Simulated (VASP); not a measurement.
# CdTe (Imm2) in VASP: relaxation of the atoms with LDA

Aim: the relaxation of the atoms of CdTe with LDA.

All numbers are computed with VASP 6.6.1; they aren't measurements. Logs are shortened: lines on timing, memory, paths and dates and some standing lists are left out, and cuts for length are marked.

## Step 1: The cell of the first run

The structure is orthorhombic, space group Imm2 (No. 44). Conventional cell: a = 4.487 Å, b = 4.534 Å, c = 6.453 Å, α = 90.00°, β = 90.00°, γ = 90.00°. Cd (site symmetry mm2) has 4 Te at 2.77 Å within 3.7 Å. Within 3.7 Å of Te (site symmetry mm2) lie 4 Cd at 2.77 Å.

## Step 2: Relaxation of the atoms, LDA (strained cell)

File INCAR:

```
PREC = Accurate
ENCUT = 450
EDIFF = 1E-7
ISMEAR = 0
SIGMA = 0.02
LREAL = F
LASPH = T
NELM = 120
ALGO = Normal
ISIF = 2
LWAVE = F
LCHARG = F
GGA = CA
IBRION = 2
NSW = 60
EDIFFG = -0.002
GGA_COMPAT = F
NELMIN = 4
```

File KPOINTS:

```
regular mesh
0
Gamma
  6 6 6
```

File POSCAR:

```
CdTe
1.0
   -0.0166023819      3.1891672689      3.2264246845
    3.1891672689     -0.0166023819      3.2264246845
    3.1725648870      3.1725648870      0.0000000000
Cd Te
1 1
Direct
   -0.0011623102     -0.0011623102      0.0011623102
    0.2511623102      0.2511623102      0.2488376898
```

Potentials or basis: VASP PAW LDA potentials, release 64 (Cd, Te).

Started as:

```sh
$ cat potpaw_LDA.64/Cd/POTCAR potpaw_LDA.64/Te/POTCAR > POTCAR
$ mpirun -np 1 vasp_std > vasp.out
```

OUTCAR:

```text
PREC = Accurate
   ENCUT = 450
   EDIFF = 1E-7
   ISMEAR = 0
   LREAL = F
   LASPH = T
   NELM = 120
   ISIF = 2
   GGA = CA
   IBRION = 2
   NSW = 60
   EDIFFG = -0.002
   NELMIN = 4

 ion  position               nearest neighbor table
   1  0.999  0.999  0.001-   2 2.77   2 2.77   2 2.77   2 2.77
   2  0.251  0.251  0.249-   1 2.77   1 2.77   1 2.77   1 2.77

  LATTYP: Found a body centered orthorhombic cell.
 ALAT       =     4.4866842907
 B/A-ratio  =     1.0104662205
 C/A-ratio  =     1.4382222931

  Lattice vectors:

 A1 = (  -3.1891672689,   0.0166023819,   3.2264246845)
 A2 = (   3.1891672689,  -0.0166023819,   3.2264246845)
 A3 = (  -0.0166023819,   3.1891672689,  -3.2264246845)

Analysis of symmetry for initial positions (statically):
=====================================================================
 Subroutine PRICEL returns:
 Original cell was already a primitive cell.

 Routine SETGRP: Setting up the symmetry group for a
 body centered orthorhombic supercell.

 Subroutine GETGRP returns: Found  4 space group operations
 (whereof  4 operations were pure point group operations)
 out of a pool of  8 trial point group operations.

The static configuration has the point symmetry C_2v.

Analysis of symmetry for dynamics (positions and initial velocities):
=====================================================================
 Subroutine PRICEL returns:
 Original cell was already a primitive cell.

 Routine SETGRP: Setting up the symmetry group for a
 body centered orthorhombic supercell.

 Subroutine GETGRP returns: Found  4 space group operations
 (whereof  4 operations were pure point group operations)
 out of a pool of  8 trial point group operations.

The dynamic configuration has the point symmetry C_2v.

 Subroutine INISYM returns: Found  4 space group operations
 (whereof  4 operations are pure point group operations),
 and found     1 'primitive' translations

----------------------------------------------------------------------------------------

                                     Primitive cell

  volume of cell :      65.6288

  direct lattice vectors                    reciprocal lattice vectors
    -0.016602382  3.189167269  3.226424684    -0.155968786  0.155968786  0.154970300
     3.189167269 -0.016602382  3.226424684     0.155968786 -0.155968786  0.154970300
     3.172564887  3.172564887  0.000000000     0.157601190  0.157601190 -0.154970300

  length of vectors
     4.536615451  4.536615451  4.486684291     0.269570618  0.269570618  0.271462822
[... 103 lines left out ...]
  Fermi-wavevector in a.u.,A,eV,Ry     =   1.063655  2.010017 15.393121  1.131362
  Thomas-Fermi vector in A             =   2.199147
   LORBIT       =      0    0 simple, 1 ext, 2 COOP (PROOUT), +10 PAW based schemes
   GGA     = CA    functional components
   LHFCALC =     F    Hartree Fock is set to
   AEXX    =    0.0000 exact exchange contribution
   IVDW    =     0    specifies the selected vdW correction
   LEPSILON=     F    determine dielectric tensor
   LRPA    =     F    only Hartree local field effects (RPA)
 conjugate gradient relaxation of ions
 non-spin polarized calculation
 Gauss-broadening in eV      SIGMA  =   0.02
  energy-cutoff  :      450.00
  volume of cell :       65.63
 maximum number of plane-waves:      1438
   NGX = 15   NGY = 15   NGZ = 15

--------------------------------------- Ionic step        1  -------------------------------------------

 number of electron      18.0000001 magnetization

 Free energy of the ion-electron system (eV)
  ---------------------------------------------------
  ext. energy  EPLUGINS =         0.00000000
  ---------------------------------------------------
  free energy    TOTEN  =        -6.04241708 eV

  energy without entropy =       -6.04241708  energy(sigma->0) =       -6.04241708

------------------------ aborting loop because EDIFF is reached ----------------------------------------

  FORCE on cell =-STRESS in cart. coord.  units (eV):
  Direction    XX          YY          ZZ          XY          YZ          ZX
  --------------------------------------------------------------------------------------
  -------------------------------------------------------------------------------------
  Total        0.1555181      0.1555181      0.0663724      0.0842174      0.0000000      0.0000000
  in kB        3.7966211      3.7966211      1.6203300      2.0559768      0.0000000      0.0000000
  external PRESSURE =       3.0711907 kB  Pullay stress =       0.0000000 kB
[... 59 lines left out ...]
--------------------------------------- Ionic step        3  -------------------------------------------

 number of electron      18.0000002 magnetization

 Free energy of the ion-electron system (eV)
  ---------------------------------------------------
  ext. energy  EPLUGINS =         0.00000000
  ---------------------------------------------------
  free energy    TOTEN  =        -6.04242019 eV

  energy without entropy =       -6.04242019  energy(sigma->0) =       -6.04242019

 E-fermi :   2.6480     XC(G=0):  -9.1031

 val. band max:        2.5447048065   @ k =   0.0000   0.0000   0.0000
 cond. band min:       3.1608788418   @ k =   0.0000   0.0000   0.0000
 fundamental gap:      0.6161740353
 Fermi energy:         2.6480127523

 k-point     1 :       0.0000    0.0000    0.0000
  band No.  band energies     occupation
      1      -8.9527      2.00000
      2      -5.9298      2.00000
      3      -5.9290      2.00000
      4      -5.9249      2.00000
      5      -5.6379      2.00000
      6      -5.6349      2.00000
      7       2.4729      2.00000
      8       2.4860      2.00000
      9       2.5447      2.00000
     10       3.1609      0.00000
     11       6.9249      0.00000
     12       6.9779      0.00000
     13       7.0229      0.00000
[... 354 lines left out ...]
  band No.  band energies     occupation
      1      -8.4152      2.00000
      2      -5.7970      2.00000
      3      -5.7690      2.00000
      4      -5.7108      2.00000
      5      -5.6129      2.00000
      6      -5.1734      2.00000
      7      -1.8616      2.00000
      8       0.2008      2.00000
      9       0.7229      2.00000
     10       5.1288      0.00000
     11       6.2346      0.00000
     12       9.4108      0.00000
     13      10.1952      0.00000

 [... further k-points ...]

------------------------ aborting loop because EDIFF is reached ----------------------------------------

  FORCE on cell =-STRESS in cart. coord.  units (eV):
  Direction    XX          YY          ZZ          XY          YZ          ZX
  --------------------------------------------------------------------------------------
  -------------------------------------------------------------------------------------
  Total        0.1587022      0.1587022      0.0696613      0.0914238      0.0000000      0.0000000
  in kB        3.8743517      3.8743517      1.7006210      2.2319045      0.0000000      0.0000000
  external PRESSURE =       3.1497748 kB  Pullay stress =       0.0000000 kB
[... 17 lines left out ...]
  FREE ENERGIE OF THE ION-ELECTRON SYSTEM (eV)
  ---------------------------------------------------
  free  energy   TOTEN  =        -6.0424201871 eV

  energy  without entropy=       -6.0424201871  energy(sigma->0) =       -6.04242019

 reached required accuracy - stopping structural energy minimisation
```

OSZICAR:

```text
N       E                     dE             d eps       ncg     rms          rms(c)
DAV:   1     0.983174551509E+02    0.98317E+02   -0.79109E+03  1204   0.108E+03
DAV:   2    -0.238874778302E+01   -0.10071E+03   -0.96796E+02  1366   0.273E+02
DAV:   3    -0.624935880307E+01   -0.38606E+01   -0.38520E+01  1441   0.562E+01
[... 17 lines left out ...]
       N       E                     dE             d eps       ncg     rms          rms(c)
DAV:   1    -0.604241975574E+01   -0.44256E-06   -0.80351E-04  1216   0.216E-01    0.476E-03
DAV:   2    -0.604242019546E+01   -0.43971E-06   -0.50361E-06  1426   0.190E-02    0.150E-03
DAV:   3    -0.604242018956E+01    0.58938E-08   -0.44929E-08   758   0.200E-03    0.934E-04
DAV:   4    -0.604242018706E+01    0.25018E-08   -0.15231E-08   643   0.106E-03
   3 F= -.60424202E+01 E0= -.60424202E+01  d E =-.310864E-05
```

CONTCAR:

```text
CdTe
   1.00000000000000
    -0.0166023819000000    3.1891672688999999    3.2264246845000000
     3.1891672688999999   -0.0166023819000000    3.2264246845000000
     3.1725648870000001    3.1725648870000001    0.0000000000000000
  Cd              Te
     1     1
Direct
     0.9989207699012300    0.9989207699012300    0.0010792300987700
     0.2510792300987700    0.2510792300987700    0.2489207699012300

  0.00000000E+00  0.00000000E+00  0.00000000E+00
  0.00000000E+00  0.00000000E+00  0.00000000E+00
```

It took 40 s on 1 thread of Oxide Virtual Turin-like, shared host; peak memory 0.14 GiB.

Results:

```yaml
Free_energy: -6.0424 eV
Energy_gained_by_relaxing: 0.0 meV/atom
Ionic_steps: 3
Pressure_after_relaxing: 0.3 GPa
Band_gap_on_the_k_mesh: 0.62 eV
```

Stress tensor (GPa, compression positive):
```
0.39 0.22 0.00
0.22 0.39 0.00
0.00 0.00 0.17
```

Final structure:
```
Cd Te
1.0
    -0.01660    3.18917    3.22642
     3.18917   -0.01660    3.22642
     3.17256    3.17256    0.00000
Cd Te
1 1
Direct
  0.99892 0.99892 0.00108
  0.25108 0.25108 0.24892
```

Levels at points of the mesh, in eV from the valence-band top:
```
           k point  band 7  band 8  band 9  band 10  band 11  band 12
(0.00, 0.00, 0.00)   -0.07   -0.06    0.00     0.62     4.38     4.43
(0.50, 0.00, 0.00)   -4.77   -0.92   -0.82     1.68     5.02     5.10
(0.50, 0.50, 0.00)   -4.64   -2.07   -1.98     2.32     2.58     8.74
(0.00, 0.00, 0.50)   -4.74   -0.91   -0.89     1.61     4.98     5.04
(0.50, 0.00, 0.50)   -4.58   -2.09   -2.07     2.30     2.47     8.80
```

Caveat: the cell differs from its parent crystal (strained cell); semilocal functionals underestimate gaps, and a narrow one can read as zero; spin-orbit coupling is left out, which moves the levels of the heavy elements.
